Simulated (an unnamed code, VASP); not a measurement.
**GePt: VASP beside the unnamed code**

```
Ge Pt
1.0
     5.82714    0.00000    0.00000
     0.00000    3.74452    0.00000
     0.00000    0.00000    6.19055
Ge Pt
4 4
Direct
  0.81323 0.75000 0.58749
  0.18677 0.25000 0.41251
  0.68677 0.25000 0.08749
  0.31323 0.75000 0.91251
  0.00178 0.75000 0.19301
  0.99822 0.25000 0.80699
  0.49822 0.25000 0.69301
  0.50178 0.75000 0.30699
```

Alike in both runs: task single point; functional PBE; k mesh 8 × 10 × 6; occupations gaussian, width 0.15 eV; no spin polarisation.

|  | VASP | unnamed code |
| --- | --- | --- |
| version | VASP 6.6.1 | unnamed code |
| potentials or method | VASP PAW PBE potentials, release 64 (Ge_d, Pt) | scalar-relativistic, plane waves, PAW |
| plane-wave cutoff (eV) | 520 | 420 |
| valence electrons in the cell | 96 | 128 |

|  | VASP | unnamed code | unnamed code less VASP |
| --- | --- | --- | --- |
| gap on the k mesh at the Fermi level (eV) | none | none | - |
| pressure (GPa) | 0.0 | 0.0 | +0.03 |
| traceless stress, the component that is largest in VASP (GPa) | -0.10 | -0.10 | +0.003 |
| rms of the force components (eV/Å) | 0.004 | 0.004 | -0.0007 |

Atom by atom the forces differ by 0.002 eV/Å (rms over components). A gap of «none» marks a metal or a gap that the smearing closes. With one functional, cell and mesh, what is left measures potentials, basis and numerics. VASP's potentials hold 96 valence electrons a cell and the unnamed code's 128, so a difference there can come from the potentials and not from the codes.

Spin-orbit coupling is off throughout.

Cost of the runs:

- unnamed code: 42 s of wall time on 2 threads of an Arm Neoverse V2, started by `dft run input.yaml --threads 2 --pin off --max-ram 5120MiB --backend cpu --events-out ev --progress --plain --runs-dir out`.

Each time is that of a single run on a shared host, so it is rough. A time includes anything else that the run computed. The unnamed code was a development build. These times show the scale of the cost.
